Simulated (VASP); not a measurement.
# Ni: single point with LDA

The system is Ni.

```xyz
2
Lattice="-1.7125 1.7125 0.0000 0.0000 0.0000 3.4250 1.7125 1.7125 0.0000" Properties=species:S:1:pos:R:3 pbc="T T T"
Ni    0.0000    0.0000    0.0000
Ni    0.0000    1.7125    1.7125
```

```yaml
Program: VASP 6.6.1
Task: single point
Functional: LDA
Potentials_or_basis: VASP PAW LDA potentials, release 64 (Ni)
Cutoff: 520 eV
k_mesh: 15 × 11 × 15
Occupations: fermi-dirac, width 0.1 eV
Spin: collinear spin, ferromagnetic start
Starting_moments: "[1.0, 1.0] μB"
Dipole_correction: no
Further_INCAR_settings: ALGO = Normal; EDIFF = 1e-06; NBANDS = 21
```

| Property | Result |
| --- | --- |
| Pressure | -0.1 GPa |
| Net moment | 1.10 μB per cell |
| Site moments | Ni +0.55 μB |
| Valence electrons inside the program's atomic spheres | Ni 9.47 |

Levels at points of the mesh, in eV from the Fermi level:
Spin up:
```
           k point  band 9  band 10  band 11  band 12  band 13  band 14
(0.00, 0.00, 0.00)   -0.42    -0.26    -0.26     2.52    10.05    15.55
```
Spin down:
```tsv
k point	band 8	band 9	band 10	band 11	band 12	band 13
(0.00, 0.00, 0.00)	-0.70	0.13	0.38	0.38	2.58	10.31
```

Run time: 71 s on 1 thread of Intel(R) Xeon(R) 6975P-C (Granite Rapids) (shared host), peak memory 0.22 GiB.
